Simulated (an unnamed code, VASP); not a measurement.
Re in VASP and in the unnamed code

The input INCAR:

```
SYSTEM = Re
PREC     = Accurate       ! precision mode
ENCUT    = 520            ! plane-wave cutoff, eV
EDIFF    = 1E-6           ! SCF threshold, eV
ISMEAR   = -1             ! smearing method
SIGMA    = 0.05           ! smearing width, eV
LREAL    = .False.        ! projectors in reciprocal space
LASPH    = .True.         ! aspherical terms in the spheres
NELM     = 100            ! most SCF steps
ALGO     = Normal         ! electronic algorithm
ISIF     = 2              ! what is computed and relaxed
LWAVE    = .False.        ! write WAVECAR
LCHARG   = .True.         ! write CHGCAR
GGA      = PS             ! functional
LELF     = .True.         ! ELF
LVHAR    = .True.       
NBANDS   = 18             ! bands
```

KPOINTS

```
regular mesh
0
Gamma
  15 15 15
  0 0 0
```

The input POSCAR:

```
Re
1.0
    1.3562446894      0.7830282365      6.6986080885
   -1.3562446894      0.7830282365      6.6986080885
    0.0000000000     -1.5660564730      6.6986080885
Re
3
Direct
    0.0000000000      0.0000000000      0.0000000000
    0.2221738800      0.2221738800      0.2221738800
    0.7778261200      0.7778261200      0.7778261200
```

Input for the unnamed code:

```yaml
crystal:
  lattice:
    - [1.3562446894, 0.7830282365, 6.6986080885]
    - [-1.3562446894, 0.7830282365, 6.6986080885]
    - [0.0, -1.566056473, 6.6986080885]
  atoms:
    - { symbol: Re, position: [0.0, 0.0, 0.0] }
    - { symbol: Re, position: [0.22217388, 0.22217388, 0.22217388] }
    - { symbol: Re, position: [0.77782612, 0.77782612, 0.77782612] }
kpoints:
  mp_grid: { grid: [15, 15, 15] }
  band_path:
    path:
      - [0.0, 0.0, 0.0]
      - [0.5, 0.5, 0.5]
      - [0.8242238353, 0.1757761647, 0.5]
      - [0.5, -0.1757761647, 0.1757761647]
      - [0.5, 0.0, 0.0]
      - [0.0, 0.0, 0.0]
      - [0.3378880824, -0.3378880824, 0.0]
      - [0.6621119176, 0.0, 0.3378880824]
      - [0.5, 0.0, 0.5]
    npoints: 5
scf:
  occupations: { method: fermi_dirac, width: 0.05 }
hamiltonian:
  xc: pbesol
  pseudopotentials: { kind: all_electron, lapw: { basis_error: 0.0005 } }
output:
  forces: true
  stress: true
  eigenvalues: true
```

Change from the starting cell: equal xx and yy strain of -2 %.

Alike in both runs: task single point; functional PBEsol; k mesh 15 × 15 × 15; occupations fermi-dirac, width 0.05 eV; no spin polarisation.

|  | VASP | unnamed code |
| --- | --- | --- |
| version | VASP 6.6.1 | unnamed code |
| potentials or method | VASP PAW PBE potentials, release 64 (Re), cutoff 520 eV | all-electron LAPW, scalar-relativistic |

|  | VASP | unnamed code | unnamed code less VASP |
| --- | --- | --- | --- |
| pressure (GPa) | 9.9 | 9.7 | -0.20 |
| traceless stress, the component that is largest in VASP (GPa) | -7.22 | -7.20 | +0.014 |
| rms of the force components (eV/Å) | 0.046 | 0.045 | -0.0009 |

VASP's potentials were made for PBE, not for PBEsol. Atom by atom the forces differ by 0.001 eV/Å (rms over components). The unnamed code ran all-electron here, and VASP with PAW potentials.

Spin-orbit coupling is off throughout.

How long it took:

- unnamed code: 8.5 min of wall time on 1 thread of an Arm Neoverse V2, started by `dft run input.yaml --threads 1 --pin off --max-ram 6144MiB --backend cpu --events-out ev --progress --plain --runs-dir out`.

Each time is that of a single run on a host shared with other jobs, which can slow it. A time includes anything else that the run computed. The unnamed code was a development build. These times show the scale of the cost.
